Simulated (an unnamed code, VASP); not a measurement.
## Ta in VASP and in the unnamed code

```
Ta
1.0
    -1.62651    1.65128    1.65128
     1.62651   -1.65128    1.65128
     1.62651    1.65128   -1.65128
Ta
1
Direct
  0.00000 0.00000 0.00000
```

Change from the starting cell: strain -0.0150 x Voigt [1, 0, 0, 0, 0, 0], atoms carried along.

Alike in both runs: task single point; functional r2SCAN; k mesh 20 × 20 × 20; occupations gaussian, width 0.15 eV; no spin polarisation.

|  | VASP | unnamed code |
| --- | --- | --- |
| version | VASP 6.6.1 | unnamed code |
| potentials or method | VASP PAW PBE potentials, release 64 (Ta_pv) | scalar-relativistic, plane waves, PAW |
| plane-wave cutoff (eV) | 520 | 500 |
| valence electrons in the cell | 11 | 13 |

The unnamed code gave:

```
gap on the k mesh at the Fermi level (eV)                     : none
pressure (GPa)                                                : 3.7
traceless stress, the component that is largest in VASP (GPa) : 1.31
```

Q: Which values does VASP return?

A: gap on the k mesh at the Fermi level (eV): none; pressure (GPa): 4.4; traceless stress, the component that is largest in VASP (GPa): 1.30.

VASP's potentials were made for PBE, not for r2SCAN. A gap of «none» marks a metal or a gap that the smearing closes. VASP's potentials hold 11 valence electrons a cell and the unnamed code's 13, so a difference there can come from the potentials and not from the codes.

Neither program's run includes spin-orbit coupling.

Cost of the runs:

- unnamed code: 40 s of wall time on 1 thread of an Intel Xeon at 2.5 GHz (Skylake/Cascade Lake), started by `dft run input.yaml --threads 1 --pin off --max-ram 2560MiB --backend cpu --events-out ev --progress --plain --runs-dir out`.

Each run was timed once on a shared host, so it is rough. A run may also have computed things that aren't shown. The unnamed code was a development build. These times show the scale of the cost.
